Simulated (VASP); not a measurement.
# CoO (I4/mmm) in VASP: electric field gradients with PBE

Aim: the electric field gradients of CoO with PBE.

Everything below comes from runs of VASP 6.6.1. Logs are shortened: lines on timing, memory, paths and dates and some standing lists are left out, and cuts for length are marked.

## (1) The cell of the first run

Symmetry: I4/mmm, No. 139, tetragonal system. The conventional cell has a = 2.954 Å, b = 2.954 Å, c = 4.263 Å, α = 90.00°, β = 90.00°, γ = 90.00°. Within 2.8 Å of Co (site symmetry 4/mmm) lie 6 O at 2.09 to 2.13 Å. O (site symmetry 4/mmm) has 6 Co at 2.09 to 2.13 Å within 2.8 Å.

## (2) Electric field gradients, PBE, collinear spin, ferromagnetic start (equal xx and yy strain of -2 %)

Input file INCAR:

```
PREC = Accurate ; ENCUT = 520
EDIFF = 1E-8 ; ISMEAR = -1
SIGMA = 0.05 ; LREAL = False
LASPH = True ; NELM = 200
ALGO = Normal ; ISIF = 2
LWAVE = False ; LCHARG = False
ISPIN = 2 ; MAGMOM = 2 0
LORBIT = 11 ; LMAXMIX = 4
GGA = PE ; LEFG = True
NBANDS = 18 ; GGA_COMPAT = False
```

Input file KPOINTS:

```
Automatic mesh
0
Gamma
  16 16 16
```

Input file POSCAR:

```
CoO
1.0
    0.0000000000      2.0888700000      2.1315000000
    2.0888700000      0.0000000000      2.1315000000
    2.0888700000      2.0888700000      0.0000000000
Co O
1 1
Direct
    0.0000000000      0.0000000000      0.0000000000
    0.5000000000      0.5000000000      0.5000000000
```

Potentials or basis: VASP PAW PBE potentials, release 64 (Co, O).

On the command line:

```sh
> cat potpaw_PBE.64/Co/POTCAR potpaw_PBE.64/O/POTCAR > POTCAR
> mpirun -np 1 vasp_std > vasp.out
```

OUTCAR:

```text
PREC = Accurate
   ENCUT = 520
   EDIFF = 1E-8
   ISMEAR = -1
   LREAL = False
   LASPH = True
   NELM = 200
   ISIF = 2
   ISPIN = 2
   LORBIT = 11
   GGA = PE

 ion  position               nearest neighbor table
   1  0.000  0.000  0.000-   2 2.09   2 2.09   2 2.09   2 2.09   2 2.13   2 2.13
   2  0.500  0.500  0.500-   1 2.09   1 2.09   1 2.09   1 2.09   1 2.13   1 2.13

  LATTYP: Found a body centered tetragonal cell.
 ALAT       =     2.9541082840
 C/A-ratio  =     1.4430750636

  Lattice vectors:

 A1 = (  -2.0888700000,   0.0000000000,   2.1315000000)
 A2 = (   2.0888700000,   0.0000000000,   2.1315000000)
 A3 = (   0.0000000000,   2.0888700000,  -2.1315000000)

Analysis of symmetry for initial positions (statically):
=====================================================================
 Subroutine PRICEL returns:
 Original cell was already a primitive cell.

 Routine SETGRP: Setting up the symmetry group for a
 body centered tetragonal supercell.

 Subroutine GETGRP returns: Found 16 space group operations
 (whereof 16 operations were pure point group operations)
 out of a pool of 16 trial point group operations.

The static configuration has the point symmetry D_4h.

Analysis of symmetry for dynamics (positions and initial velocities):
=====================================================================
 Subroutine PRICEL returns:
 Original cell was already a primitive cell.

 Routine SETGRP: Setting up the symmetry group for a
 body centered tetragonal supercell.

 Subroutine GETGRP returns: Found 16 space group operations
 (whereof 16 operations were pure point group operations)
 out of a pool of 16 trial point group operations.

The dynamic configuration has the point symmetry D_4h.

Analysis of structural, dynamic, and magnetic symmetry:
=====================================================================
 Subroutine PRICEL returns:
 Original cell was already a primitive cell.

 Routine SETGRP: Setting up the symmetry group for a
 body centered tetragonal supercell.

 Subroutine GETGRP returns: Found 16 space group operations
 (whereof 16 operations were pure point group operations)
 out of a pool of 16 trial point group operations.

The overall configuration has the point symmetry D_4h.

 Subroutine INISYM returns: Found 16 space group operations
 (whereof 16 operations are pure point group operations),
 and found     1 'primitive' translations

----------------------------------------------------------------------------------------

                                     Primitive cell

  volume of cell :      18.6011

  direct lattice vectors                    reciprocal lattice vectors
     0.000000000  2.088870000  2.131500000    -0.239363867  0.239363867  0.234576589
     2.088870000  0.000000000  2.131500000     0.239363867 -0.239363867  0.234576589
     2.088870000  2.088870000  0.000000000     0.239363867  0.239363867 -0.234576589

  length of vectors
     2.984404484  2.984404484  2.954108284     0.411844992  0.411844992  0.411844992

  position of ions in fractional coordinates (direct lattice)
     0.000000000  0.000000000  0.000000000
     0.500000000  0.500000000  0.500000000

  ion indices of the primitive-cell ions
   primitive index   ion index
                 1           1
                 2           2

----------------------------------------------------------------------------------------

 KPOINTS: Automatic mesh

Automatic generation of k-mesh.
 Grid dimensions read from file:
 generate k-points for:   16   16   16

 Generating k-lattice:

  Cartesian coordinates                     Fractional coordinates (reciprocal lattice)
    -0.014960242  0.014960242  0.014661037     0.062500000  0.000000000  0.000000000
[... 59 lines left out ...]
   EDIFF  = 0.1E-07   stopping-criterion for ELM
   LREAL  =      F    real-space projection
   EDIFFG = 0.1E-06   stopping-criterion for IOM
   NSW    =      0    number of steps for IOM
   IBRION =     -1    ionic relax: 0-MD 1-quasi-New 2-CG
   NFREE  =      0    steps in history (QN), initial steepest desc. (CG)
   ISIF   =      2    stress and relaxation
   ISYM   =      2    0-nonsym 1-usesym 2-fastsym
   POTIM  = 0.5000    time-step for ionic-motion
   TEBEG  =    0.0;   TEEND  =   0.0 temperature during run
   PSTRESS=    0.0 pullay stress
   NELECT =      15.0000    total number of electrons
   NUPDOWN=      -1.0000    fix difference up-down
   EMIN   =  10.00;   EMAX   =-10.00  energy-range for DOS
   EFERMI =   0.00;   METHOD = LEGACY
   ISMEAR =    -1;   SIGMA  =   0.05  broadening in eV -4-tet -1-fermi 0-gaus
   EFERMI_NEDOS =   21; number of points for ismear=-14 and -15
   IALGO  =     38    algorithm
   IMIX   =      4    mixing-type and parameters
     AMIX     =   0.40;   BMIX     =  1.00
     AMIX_MAG =   1.60;   BMIX_MAG =  1.00
  volume/ion in A,a.u.               =       9.30        62.76
  Fermi-wavevector in a.u.,A,eV,Ry     =   1.523793  2.879551 31.591965  2.321944
  Thomas-Fermi vector in A             =   2.632188
   LORBIT       =     11    0 simple, 1 ext, 2 COOP (PROOUT), +10 PAW based schemes
   GGA     = PE    functional components
   LHFCALC =     F    Hartree Fock is set to
   AEXX    =    0.0000 exact exchange contribution
   IVDW    =     0    specifies the selected vdW correction
   LEPSILON=     F    determine dielectric tensor
   LRPA    =     F    only Hartree local field effects (RPA)
 spin polarized calculation
  energy-cutoff  :      520.00
  volume of cell :       18.60
 maximum number of plane-waves:       532
 NGX is ok and might be reduce to    24

 number of electron      14.9999999 magnetization       2.7601793

 Free energy of the ion-electron system (eV)
  ---------------------------------------------------
  ext. energy  EPLUGINS =         0.00000000
  ---------------------------------------------------
  free energy    TOTEN  =       -13.05617253 eV

  energy without entropy =      -13.02076151  energy(sigma->0) =      -13.03846702

 E-fermi :   8.4557     XC(G=0): -12.6281

 val. band max:        8.4540957158   @ k =   0.3750  -0.0000   0.0000
 cond. band min:       8.4575217818   @ k =  -0.3750   0.0000   0.0625
 fundamental gap:      0.0034260660
 Fermi energy:         8.4557162658

 spin component 1

 k-point     1 :       0.0000    0.0000    0.0000
  band No.  band energies     occupation
      1     -12.1056      1.00000
      2       5.1378      1.00000
      3       5.1378      1.00000
      4       5.1955      1.00000
      5       5.2310      1.00000
      6       5.2368      1.00000
[... 493 lines left out ...]
     17      31.8725      0.00000
     18      34.4496      0.00000

 [... further k-points ...]

 spin component 2

 k-point     1 :       0.0000    0.0000    0.0000
  band No.  band energies     occupation
      1     -11.6585      1.00000
      2       5.6246      1.00000
      3       5.6246      1.00000
      4       5.7210      1.00000
      5       7.2146      1.00000
      6       7.2965      1.00000
[... 493 lines left out ...]
     17      32.6494      0.00000
     18      35.2978      0.00000

 [... further k-points ...]

------------------------ aborting loop because EDIFF is reached ----------------------------------------

  FORCE on cell =-STRESS in cart. coord.  units (eV):
  Direction    XX          YY          ZZ          XY          YZ          ZX
  --------------------------------------------------------------------------------------
  -------------------------------------------------------------------------------------
  Total        0.5287160      0.5287160      0.4502277      0.0000000      0.0000000     -0.0000000
  in kB       45.5401936     45.5401936     38.7797173      0.0000000      0.0000000     -0.0000000
  external PRESSURE =      43.2867015 kB  Pullay stress =       0.0000000 kB

 VOLUME and BASIS-vectors are now :
 -----------------------------------------------------------------------------
  energy-cutoff  :      520.00
  volume of cell :       18.60
      direct lattice vectors                 reciprocal lattice vectors
     0.000000000  2.088870000  2.131500000    -0.239363867  0.239363867  0.234576589
     2.088870000  0.000000000  2.131500000     0.239363867 -0.239363867  0.234576589
     2.088870000  2.088870000  0.000000000     0.239363867  0.239363867 -0.234576589

 POSITION                                       TOTAL-FORCE (eV/Angst)
 -----------------------------------------------------------------------------------
      0.00000      0.00000      0.00000        -0.000000      0.000000      0.000000
      2.08887      2.08887      2.13150         0.000000     -0.000000      0.000000
 -----------------------------------------------------------------------------------
    total drift:                                0.000000     -0.000000     -0.000000

  FREE ENERGIE OF THE ION-ELECTRON SYSTEM (eV)
  ---------------------------------------------------
  free  energy   TOTEN  =       -13.0561725332 eV

  energy  without entropy=      -13.0207615056  energy(sigma->0) =      -13.03846702

 Electric field gradients (V/A^2)
---------------------------------------------------------------------
 ion       V_xx      V_yy      V_zz      V_xy      V_xz      V_yz
---------------------------------------------------------------------
   1       4.896     4.896    -9.791     0.002     0.001     0.001
   2       2.001     2.001    -4.003    -0.002    -0.002    -0.002
---------------------------------------------------------------------

 Electric field gradients after diagonalization (V/A^2)
 (convention: |V_zz| > |V_xx| > |V_yy|)
----------------------------------------------------------------------
 ion       V_xx      V_yy      V_zz     asymmetry (V_yy - V_xx)/ V_zz
----------------------------------------------------------------------
   1       4.897     4.894    -9.791       0.000
   2       2.004     1.999    -4.003       0.001
----------------------------------------------------------------------

           NMR quadrupolar parameters

 Cq : quadrupolar parameter    Cq=e*Q*V_zz/h
 eta: asymmetry parameters     (V_yy - V_xx)/ V_zz
 Q  : nuclear electric quadrupole moment in mb (millibarn)
----------------------------------------------------------------------
 ion       Cq(MHz)       eta       Q (mb)
----------------------------------------------------------------------
   1      -0.024       0.000       1.000
   2      -0.010       0.001       1.000
----------------------------------------------------------------------

 total charge

# of ion       s       p       d       tot
------------------------------------------
    1        0.304   0.381   7.182   7.868
    2        1.557   3.438   0.000   4.995
--------------------------------------------------
tot          1.861   3.819   7.182  12.863

 magnetization (x)

# of ion       s       p       d       tot
------------------------------------------
    1        0.021   0.019   2.413   2.452
    2        0.029   0.233   0.000   0.262
--------------------------------------------------
tot          0.050   0.251   2.413   2.715
```

Run time: 5.4 min. Hardware: 1 thread of Oxide Virtual Turin-like, shared host; peak memory 0.26 GiB.

Results:

```yaml
Free_energy: -13.0562 eV
Pressure: 4.3 GPa
Net_moment: 2.76 μB per cell
Site_moments: Co +2.45; O +0.26 μB
Largest_electric_field_gradient_by_atom: Co -9.8; O -4.0 V/Å²
Valence_electrons_inside_the_program's_atomic_spheres: Co 7.87; O 5.00
```

Electric field gradients, principal values (V/Å²):
```csv
atom,least,middle,greatest (by size)
1 Co,4.894,4.897,-9.791
2 O,1.999,2.004,-4.003
```

Caveat: the cell differs from its parent crystal (equal xx and yy strain of -2 %); the cell stands under pressure; without QUAD_EFG the Cq values of the log hold for a quadrupole moment of 1 mb, not for the nuclei; a cell with one magnetic atom can't hold antiferromagnetic order, which such compounds often take; semilocal functionals often make such compounds metallic where correlation or magnetic order opens a gap, which also shifts bond lengths.
